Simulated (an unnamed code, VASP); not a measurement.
# One calculation of ZrO2, two programs

```xyz
48
Lattice="3.5961 -3.5961 -5.1770 3.5961 -3.5961 5.1770 -7.1922 -7.1922 0.0000" Properties=species:S:1:pos:R:3 pbc="T T T"
Zr    0.0000    0.0000    0.0000
Zr    3.5961   -3.5961    0.0000
Zr    0.0000  -10.7883    0.0000
Zr   -3.5961   -7.1922    0.0000
Zr    0.0000   -7.1922    0.0000
Zr   -3.5961   -3.5961    0.0000
Zr    0.0000   -3.5961    0.0000
Zr    3.5961   -7.1922    0.0000
Zr   -1.7980   -8.9902   -2.5885
Zr   -1.7980   -8.9902    2.5885
Zr   -1.7980   -5.3941   -2.5885
Zr   -1.7980   -5.3941    2.5885
Zr    1.7980   -5.3941    2.5885
Zr    1.7980   -5.3941   -2.5885
Zr    1.7980   -1.7980    2.5885
Zr    1.7980   -1.7980   -2.5885
O     0.0000  -12.5863    1.0509
O    -3.5961   -8.9902    1.0509
O     0.0000   -8.9902    1.0509
O    -3.5961   -5.3941    1.0509
O     0.0000   -5.3941    1.0509
O     3.5961   -8.9902    1.0509
O     0.0000   -1.7980    1.0509
O     3.5961   -5.3941    1.0509
O    -3.5961   -8.9902   -1.5376
O    -3.5961   -8.9902    3.6394
O     0.0000   -8.9902    3.6394
O     0.0000   -8.9902   -1.5376
O     0.0000   -5.3941    3.6394
O     0.0000   -5.3941   -1.5376
O     3.5961   -5.3941   -1.5376
O     3.5961   -5.3941    3.6394
O    -1.7980  -10.7883   -3.6394
O    -1.7980  -10.7883    1.5376
O    -1.7980   -7.1922   -3.6394
O    -1.7980   -7.1922    1.5376
O     1.7980   -7.1922    1.5376
O     1.7980   -7.1922   -3.6394
O     1.7980   -3.5961    1.5376
O     1.7981   -3.5961   -3.6394
O    -1.7980  -10.7883   -1.0509
O    -5.3941   -7.1922   -1.0509
O    -1.7980   -7.1922   -1.0509
O     1.7980  -10.7883   -1.0509
O    -1.7980   -3.5961   -1.0509
O     1.7980   -7.1922   -1.0509
O     5.3941   -7.1922   -1.0509
O     1.7980   -3.5961   -1.0509
```

Alike in both runs: task single point; functional PBE; k mesh 2 × 2 × 1; occupations gaussian, width 0.05 eV; no spin polarisation.

|  | VASP | unnamed code |
| --- | --- | --- |
| version | VASP 6.6.1 | unnamed code |
| potentials or method | VASP PAW PBE potentials, release 64 (Zr_sv, O) | scalar-relativistic, plane waves, PAW |
| plane-wave cutoff (eV) | 600 | 420 |
| valence electrons in the cell | 384 | 384 |

VASP gave:

- gap on the k mesh at the Fermi level (eV): 4.02
- rms of the force components (eV/Å): 0.025

**Question.** Which values does the unnamed code return?

**Answer.** gap on the k mesh at the Fermi level (eV): 4.02; rms of the force components (eV/Å): 0.033.

Atom by atom the forces differ by 0.008 eV/Å (rms over components).

The k mesh is coarse, so the values compare programs but aren't converged.

How long it took:

|  | VASP | unnamed code |
| --- | --- | --- |
| wall time | not given | 6.2 s |
| run on | 1 core | 4 threads |
| processor | Intel Xeon Platinum 8559C (Emerald Rapids) | Arm Neoverse V1 |
| launch command | `mpirun -np 1 vasp_std > vasp.out` | `dft run input.yaml --threads 4 --pin off --max-ram 10240MiB --backend cpu --events-out ev --progress --plain --runs-dir out` |

Each run was timed once on a host shared with other jobs, which can slow it. A run may also have computed things that aren't shown. The unnamed code was a development build.
